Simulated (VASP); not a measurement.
# B8N7 (a cell with a defect) in VASP: further runs

The runs below take B8N7 (a cell with a defect) through single point, with LDA.

Program: VASP 6.6.1. These are calculated values, not measurements. Logs are shortened: lines on timing, memory, paths and dates and some standing lists are left out, and cuts for length are marked.

## Step 1: The cell of the first run

The cell holds a defect, 15 atoms: a = 4.877 Å, b = 4.877 Å, c = 5.045 Å, α = 104.99°, β = 104.99°, γ = 117.71°.

## Step 2: Single point, LDA

Input file INCAR:

```
SYSTEM = B8N7
ALGO = Normal ; EDIFF = 1E-6
ENCUT = 520 ; GGA = CA
ISIF = 2 ; ISMEAR = 0
LASPH = .True. ; LCHARG = .True.
LELF = .True. ; LREAL = Auto
LVHAR = .True. ; LWAVE = .False.
NBANDS = 42 ; NELECT = 56.0
NELM = 80 ; PREC = Accurate
SIGMA = 0.05
```

Input file KPOINTS:

```
k-points
0
Gamma
  6 6 6
  0 0 0
```

Input file POSCAR:

```
B8N7
1.0
   -1.2613598139     -2.1847392842      4.1742962428
   -1.2613598139     -2.1847392842     -4.1742962428
    5.0454392554      0.0000000000      0.0000000000
B N
8 7
Direct
    0.8331929424      0.8334737243      0.1666666667
    0.8331929424      0.8334737243      0.6666666667
    0.3331929424      0.3334737243      0.1666666667
    0.3331929424      0.3334737243      0.6666666667
    0.4165262757      0.9168070576      0.8333333333
    0.4165262757      0.9168070576      0.3333333333
    0.9165262757      0.4168070576      0.8333333333
    0.9165262757      0.4168070576      0.3333333333
    0.6459737243      0.0206929424      0.6666666667
    0.2533726334      0.6280918515      0.0064644849
    0.1459737243      0.5206929424      0.6666666667
    0.2293070576      0.1040262757      0.8333333333
    0.2293070576      0.1040262757      0.3333333333
    0.7293070576      0.6040262757      0.8333333333
    0.7293070576      0.6040262757      0.3333333333
```

Potentials or basis: VASP PAW LDA potentials, release 64 (B, N).

On the command line:

```
cat potpaw_LDA.64/B/POTCAR potpaw_LDA.64/N/POTCAR > POTCAR
mpirun -np 1 vasp_std > vasp.out
```

OUTCAR:

```text
SYSTEM = B8N7
   EDIFF = 1E-6
   ENCUT = 520
   GGA = CA
   ISIF = 2
   ISMEAR = 0
   LASPH = .True.
   LREAL = Auto
   NELECT = 56.0
   NELM = 80
   PREC = Accurate

 ion  position               nearest neighbor table
   1  0.833  0.833  0.167-  13 1.55  15 1.55  14 1.55
   2  0.833  0.833  0.667-  12 1.55  14 1.55  15 1.55   9 1.56
   3  0.333  0.333  0.167-  15 1.55  13 1.55  12 1.55  10 1.96
   4  0.333  0.333  0.667-  14 1.55  12 1.55  13 1.55  11 1.56
   5  0.417  0.917  0.833-  11 1.55   9 1.55  12 1.56  10 1.83
   6  0.417  0.917  0.333-   9 1.55  10 1.55  13 1.56
   7  0.917  0.417  0.833-  10 1.32   9 1.55  11 1.55  14 1.56
   8  0.917  0.417  0.333-  11 1.55  15 1.56
   9  0.646  0.021  0.667-   7 1.55   5 1.55   6 1.55   2 1.56
  10  0.253  0.628  0.006-   7 1.32  11 1.52   6 1.55   5 1.83   3 1.96
  11  0.146  0.521  0.667-  10 1.52   5 1.55   7 1.55   8 1.55   4 1.56
  12  0.229  0.104  0.833-   2 1.55   4 1.55   3 1.55   5 1.56
  13  0.229  0.104  0.333-   1 1.55   3 1.55   4 1.55   6 1.56
  14  0.729  0.604  0.833-   4 1.55   2 1.55   1 1.55   7 1.56
  15  0.729  0.604  0.333-   3 1.55   1 1.55   2 1.55   8 1.56

  LATTYP: Found a face centered orthorhombic cell.
 ALAT       =     5.0454392554
 B/A-ratio  =     1.6546810026
 C/A-ratio  =     1.7320508075

  Lattice vectors:

 A1 = (   3.7840794415,  -2.1847392842,  -4.1742962428)
 A2 = (   2.5227196276,  -4.3694785684,   0.0000000000)
 A3 = (  -1.2613598139,  -2.1847392842,  -4.1742962428)

Analysis of symmetry for initial positions (statically):
=====================================================================
 Subroutine PRICEL returns:
 Original cell was already a primitive cell.

 Routine SETGRP: Setting up the symmetry group for a
 face centered orthorhombic supercell.

 Subroutine GETGRP returns: Found  1 space group operations
 (whereof  1 operations were pure point group operations)
 out of a pool of  8 trial point group operations.

The static configuration has the point symmetry C_1 .

Analysis of symmetry for dynamics (positions and initial velocities):
=====================================================================
 Subroutine PRICEL returns:
 Original cell was already a primitive cell.

 Routine SETGRP: Setting up the symmetry group for a
 face centered orthorhombic supercell.

 Subroutine GETGRP returns: Found  1 space group operations
 (whereof  1 operations were pure point group operations)
 out of a pool of  8 trial point group operations.

The dynamic configuration has the point symmetry C_1 .

 Subroutine INISYM returns: Found  1 space group operations
 (whereof  1 operations are pure point group operations),
 and found     1 'primitive' translations

----------------------------------------------------------------------------------------

                                     Primitive cell

  volume of cell :      92.0263

  direct lattice vectors                    reciprocal lattice vectors
    -1.261359814 -2.184739284  4.174296243     0.000000000 -0.228860260  0.119780670
    -1.261359814 -2.184739284 -4.174296243     0.000000000 -0.228860260 -0.119780670
     5.045439255  0.000000000  0.000000000     0.198198799 -0.114430130  0.000000000

  length of vectors
     4.877382848  4.877382848  5.045439255     0.258310719  0.258310719  0.228860260

  position of ions in fractional coordinates (direct lattice)
     0.833192942  0.833473724  0.166666667
     0.833192942  0.833473724  0.666666667
     0.333192942  0.333473724  0.166666667
     0.333192942  0.333473724  0.666666667
     0.416526276  0.916807058  0.833333333
     0.416526276  0.916807058  0.333333333
     0.916526276  0.416807058  0.833333333
     0.916526276  0.416807058  0.333333333
     0.645973724  0.020692942  0.666666667
[... 26 lines left out ...]

 KPOINTS: k-points

Automatic generation of k-mesh.
 Grid dimensions read from file:
 generate k-points for:    6    6    6

 Generating k-lattice:

  Cartesian coordinates                     Fractional coordinates (reciprocal lattice)
     0.000000000 -0.038143377  0.019963445     0.166666667  0.000000000  0.000000000
     0.000000000 -0.038143377 -0.019963445     0.000000000  0.166666667  0.000000000
     0.033033133 -0.019071688  0.000000000    -0.000000000 -0.000000000  0.166666667

  Length of vectors
     0.043051786  0.043051786  0.038143377

  Shift w.r.t. Gamma in fractional coordinates (k-lattice)
     0.000000000  0.000000000  0.000000000

 Subroutine IBZKPT returns following result:
 ===========================================

 Found    112 irreducible k-points:

 Following reciprocal coordinates:
            Coordinates               Weight
  0.000000  0.000000  0.000000      1.000000
  0.166667 -0.000000  0.000000      2.000000
 -0.000000  0.166667 -0.166667      2.000000
  0.000000 -0.166667  0.000000      2.000000
 -0.166667  0.000000  0.166667      2.000000
  0.333333 -0.000000  0.000000      2.000000
[... 16 lines left out ...]
  0.500000 -0.166667 -0.333333      2.000000
 -0.333333  0.166667  0.000000      2.000000
 [... further k-points ...]
   k-points           NKPTS =    112   k-points in BZ     NKDIM =    112   number of bands    NBANDS=     42
   number of dos      NEDOS =    301   number of ions     NIONS =     15
   total plane-waves  NPLWV =  51840
   dimension x,y,z NGX =    36 NGY =   36 NGZ =   40
   dimension x,y,z NGXF=    72 NGYF=   72 NGZF=   80
   ions per type =               8   7
   NGX,Y,Z   is equivalent  to a cutoff of  12.27, 12.27, 13.18 a.u.
   NGXF,Y,Z  is equivalent  to a cutoff of  24.54, 24.54, 26.36 a.u.
 SYSTEM =  B8N7
   PREC   = accura    normal or accurate (medium, high low for compatibility)
   ISTART =      0    job   : 0-new  1-cont  2-samecut
   ICHARG =      2    charge: 1-file 2-atom 10-const
   ISPIN  =      1    spin polarized calculation?
   LNONCOLLINEAR =      F non collinear calculations
   LSORBIT =      F    spin-orbit coupling
   LASPH  =      T    aspherical Exc in radial PAW
   ENCUT  =  520.0 eV  38.22 Ry    6.18 a.u.   9.07  9.07  9.38*2*pi/ulx,y,z
   NELM   =     80;   NELMIN=  2; NELMDL= -5     # of ELM steps
   EDIFF  = 0.1E-05   stopping-criterion for ELM
   LREAL  =      T    real-space projection
   EDIFFG = 0.1E-04   stopping-criterion for IOM
   NSW    =      0    number of steps for IOM
   IBRION =     -1    ionic relax: 0-MD 1-quasi-New 2-CG
   NFREE  =      0    steps in history (QN), initial steepest desc. (CG)
   ISIF   =      2    stress and relaxation
   ISYM   =      2    0-nonsym 1-usesym 2-fastsym
   POTIM  = 0.5000    time-step for ionic-motion
   TEBEG  =    0.0;   TEEND  =   0.0 temperature during run
   PSTRESS=    0.0 pullay stress
   NELECT =      56.0000    total number of electrons
   NUPDOWN=      -1.0000    fix difference up-down
   EMIN   =  10.00;   EMAX   =-10.00  energy-range for DOS
   EFERMI =   0.00;   METHOD = LEGACY
   ISMEAR =     0;   SIGMA  =   0.05  broadening in eV -4-tet -1-fermi 0-gaus
   EFERMI_NEDOS =   21; number of points for ismear=-14 and -15
   IALGO  =     38    algorithm
   IMIX   =      4    mixing-type and parameters
     AMIX     =   0.40;   BMIX     =  1.00
     AMIX_MAG =   1.60;   BMIX_MAG =  1.00
  volume/ion in A,a.u.               =       6.14        41.40
  Fermi-wavevector in a.u.,A,eV,Ry     =   1.387289  2.621596 26.185368  1.924570
  Thomas-Fermi vector in A             =   2.511524
   LORBIT       =      0    0 simple, 1 ext, 2 COOP (PROOUT), +10 PAW based schemes
   GGA     = CA    functional components
   LHFCALC =     F    Hartree Fock is set to
   AEXX    =    0.0000 exact exchange contribution
   IVDW    =     0    specifies the selected vdW correction
   LEPSILON=     F    determine dielectric tensor
   LRPA    =     F    only Hartree local field effects (RPA)
 non-spin polarized calculation
 Gauss-broadening in eV      SIGMA  =   0.05
  energy-cutoff  :      520.00
  volume of cell :       92.03
 maximum number of plane-waves:      2504
   NGX = 19   NGY = 19   NGZ = 19

 number of electron      55.9999998 magnetization

 Free energy of the ion-electron system (eV)
  ---------------------------------------------------
  ext. energy  EPLUGINS =         0.00000000
  ---------------------------------------------------
  free energy    TOTEN  =      -153.24604815 eV

  energy without entropy =     -153.24344133  energy(sigma->0) =     -153.24474474

 E-fermi :   6.6381     XC(G=0): -12.6060

 val. band max:        6.6344548103   @ k =  -0.3333   0.3333   0.0000
 cond. band min:       6.6569917798   @ k =   0.5000   0.5000   0.0000
 fundamental gap:      0.0225369695
 Fermi energy:         6.6381065048

 k-point     1 :       0.0000    0.0000    0.0000
  band No.  band energies     occupation
      1     -14.8098      2.00000
      2     -10.9249      2.00000
      3      -8.7098      2.00000
      4      -7.9126      2.00000
      5      -7.8318      2.00000
      6      -7.4902      2.00000
[... 1021 lines left out ...]
     39      16.4283      0.00000
     40      16.5867      0.00000

 [... further k-points ...]

 [bands above 40 left out]

------------------------ aborting loop because EDIFF is reached ----------------------------------------

  FORCE on cell =-STRESS in cart. coord.  units (eV):
  Direction    XX          YY          ZZ          XY          YZ          ZX
  --------------------------------------------------------------------------------------
  -------------------------------------------------------------------------------------
  Total      -34.3568741    -26.0613313    -35.1921310      0.8913797     -4.6011031     -2.2448272
  in kB     -598.1531077   -453.7277247   -612.6949289     15.5189183    -80.1051959    -39.0824374
  external PRESSURE =    -554.8585871 kB  Pullay stress =       0.0000000 kB

 VOLUME and BASIS-vectors are now :
 -----------------------------------------------------------------------------
  energy-cutoff  :      520.00
  volume of cell :       92.03
      direct lattice vectors                 reciprocal lattice vectors
    -1.261359814 -2.184739284  4.174296243     0.000000000 -0.228860260  0.119780670
    -1.261359814 -2.184739284 -4.174296243     0.000000000 -0.228860260 -0.119780670
     5.045439255  0.000000000  0.000000000     0.198198799 -0.114430130  0.000000000

 POSITION                                       TOTAL-FORCE (eV/Angst)
 -----------------------------------------------------------------------------------
     -1.26136     -3.64123     -0.00117        -0.785093     -0.294510      3.558177
      1.26136     -3.64123     -0.00117         0.612837     -0.310654      0.759416
      0.00000     -1.45649     -0.00117        -2.149967     -0.102154      2.905249
      2.52272     -1.45649     -0.00117        -0.500606      0.115108      2.322491
      2.52272     -2.91299     -2.08832        -2.655047     -0.997255     -3.193635
     -0.00000     -2.91299     -2.08832        -0.234260     -0.771279     -2.907081
      2.52272     -2.91299      2.08598        -1.089091      7.089442     -6.142203
     -0.00000     -2.91299      2.08598         1.619949      0.970531     -3.492858
      2.52272     -1.45649      2.61011         0.001171      0.290378      1.472818
     -1.07923     -1.92577     -1.56419         7.941268     -5.096136      2.249358
      2.52272     -1.45649     -1.56419        -3.457877     -0.591561      3.362656
      3.78408     -0.72825      0.52296         0.704347     -0.020211      1.155871
      1.26136     -0.72825      0.52296        -0.006499     -0.185891     -1.165416
      2.52272     -2.91299      0.52296         0.542224      0.253815     -1.498535
     -0.00000     -2.91299      0.52296        -0.543357     -0.349623      0.613692
 -----------------------------------------------------------------------------------
    total drift:                               -0.000914     -0.000490      0.002098

  FREE ENERGIE OF THE ION-ELECTRON SYSTEM (eV)
  ---------------------------------------------------
  free  energy   TOTEN  =      -153.2460481501 eV

  energy  without entropy=     -153.2434413291  energy(sigma->0) =     -153.24474474
```

Wall time 6.4 min (1 thread of AMD EPYC 9R45 (Zen 5), shared host); peak memory 0.33 GiB.

What came out:

```
Free energy   : -153.2460 eV
Largest force : 9.700 eV/Å
```

Forces on the atoms (eV/Å):
```
B   -0.785 -0.295  3.558
B    0.613 -0.311  0.759
B   -2.150 -0.102  2.905
B   -0.501  0.115  2.322
B   -2.655 -0.997 -3.194
B   -0.234 -0.771 -2.907
B   -1.089  7.089 -6.142
B    1.620  0.971 -3.493
N    0.001  0.290  1.473
N    7.941 -5.096  2.249
N   -3.458 -0.592  3.363
N    0.704 -0.020  1.156
N   -0.006 -0.186 -1.165
N    0.542  0.254 -1.499
N   -0.543 -0.350  0.614
```

Levels at points of the mesh, in eV from the Fermi level:
```
           k point  band 26  band 27  band 28  band 29  band 30  band 31
(0.00, 0.00, 0.00)    -0.37    -0.17     0.24     1.15     2.50     5.38
(0.50, 0.00, 0.00)    -1.42    -0.87    -0.33     1.39     2.43     4.02
(0.00, 0.50, 0.50)    -1.49    -1.25    -0.18     1.37     3.04     3.46
(0.00, 0.50, 0.00)    -1.43    -1.07    -0.17     1.47     2.52     3.90
(0.50, 0.00, 0.50)    -1.46    -0.84    -0.57     1.32     2.99     3.65
(0.50, 0.50, 0.00)    -0.49    -0.03     0.02     1.82     2.17     2.83
(0.00, 0.00, 0.50)    -1.07    -0.37    -0.26    -0.11     1.67     4.73
(0.50, 0.50, 0.50)    -1.68    -1.21    -0.09     0.13     1.66     3.42
```

Caveat: the cell carries a net charge on a neutralising background, which shifts energy and pressure; the cell differs from its parent crystal (atoms taken out, atom 10 moved 0.375 of the way to it and -0.700 Å across, host rigid); the cell is charged against a uniform background, so pressure and absolute levels hang on convention.

(Part 1 of 2 ends here.)
